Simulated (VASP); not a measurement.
A run of VASP 6.6.1 is set up as follows.

INCAR

```
ALGO = Normal
EDIFF = 1E-6
ENCUT = 500
GGA = PE
GGA_COMPAT = False
ISIF = 2
ISMEAR = 0
LASPH = True
LCHARG = False
LREAL = False
LWAVE = False
NBANDS = 15
NELM = 120
PREC = Accurate
SIGMA = 0.05
```

The input KPOINTS:

```
k-points
0
Gamma
  4 4 4
```

POSCAR

```
RaSe
1.0
    4.9119817641      0.0000000000      0.0000000000
   -2.4559908820      4.2539009906      0.0000000000
    0.0000000000      0.0000000000      4.3881626720
Ra Se
1 1
Direct
    0.0000000000      0.0000000000      0.0000000000
    0.6666666667      0.3333333333      0.5000000000
```

Potentials or basis: VASP PAW PBE potentials, release 64 (Ra_sv, Se).

Launch:

```bash
$ cat potpaw_PBE.64/Ra_sv/POTCAR potpaw_PBE.64/Se/POTCAR > POTCAR
$ mpirun -np 1 vasp_std > vasp.out
```

(1) Estimate the band gap on the k mesh.

(2) Estimate the pressure.

Answers

(1) 1.41 eV.

(2) -3.2 GPa.

Caveat: the cell stands under tension; spin-orbit coupling is left out, which moves the levels of the heavy elements.

The PBE single point behind this (2 atoms in its input) took 34 s of wall time on one MPI rank of Intel Xeon 8259CL. The host was shared, so the time is rough.
